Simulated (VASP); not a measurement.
Runs of VASP 6.6.1 on AlAs. The structure is that of space group F-43m (No. 216), or close to it. The cells are those of the table. 

```csv
cell,gap on the mesh (eV),pressure (GPa)
"a = 4.053, b = 4.053, c = 4.003 Å, angles 60.4, 60.4, 59.2°, 2 atoms",1.40,0.9
"a = 4.153, b = 4.153, c = 4.103 Å, angles 60.4, 60.4, 59.2°, 2 atoms",1.26,-3.6
"a = 4.103 Å, angles 60.0°, 2 atoms",1.49,(b)
"a = 3.953, b = 3.953, c = 4.003 Å, angles 59.6, 59.6, 60.8°, 2 atoms",(a),4.9
"a = 3.953, b = 3.953, c = 3.903 Å, angles 60.4, 60.4, 59.2°, 2 atoms",1.25,7.2
"a = 3.903 Å, angles 60.0°, 2 atoms",1.29,9.8
"a = 4.203 Å, angles 60.0°, 2 atoms",0.95,-5.8
"a = 4.004, b = 4.004, c = 3.903 Å, angles 60.8, 60.8, 58.3°, 2 atoms",(c),4.9
```

Alike in all rows: task single point; level PBE; potentials or basis VASP PAW PBE potentials, release 64 (Al, As); no spin polarisation; k mesh 8 × 8 × 8; cutoff (eV) 500; smearing gaussian 0.05 eV.

Task: Estimate the missing entries.

Result: (a) 1.23; (b) -2.3; (c) 1.22.

A k mesh can miss the band edges, and the runs leave out spin-orbit coupling on As.

Run times: 8 timed runs behind this (PBE single point; inputs of 2 atoms) took 12 to 36 s of wall time each (median 30 s), on one MPI rank of Intel Xeon Platinum 8175M (Skylake/Cascade Lake). Launch command: `mpirun -np 1 vasp_std > vasp.out`. The hosts were shared with other jobs.
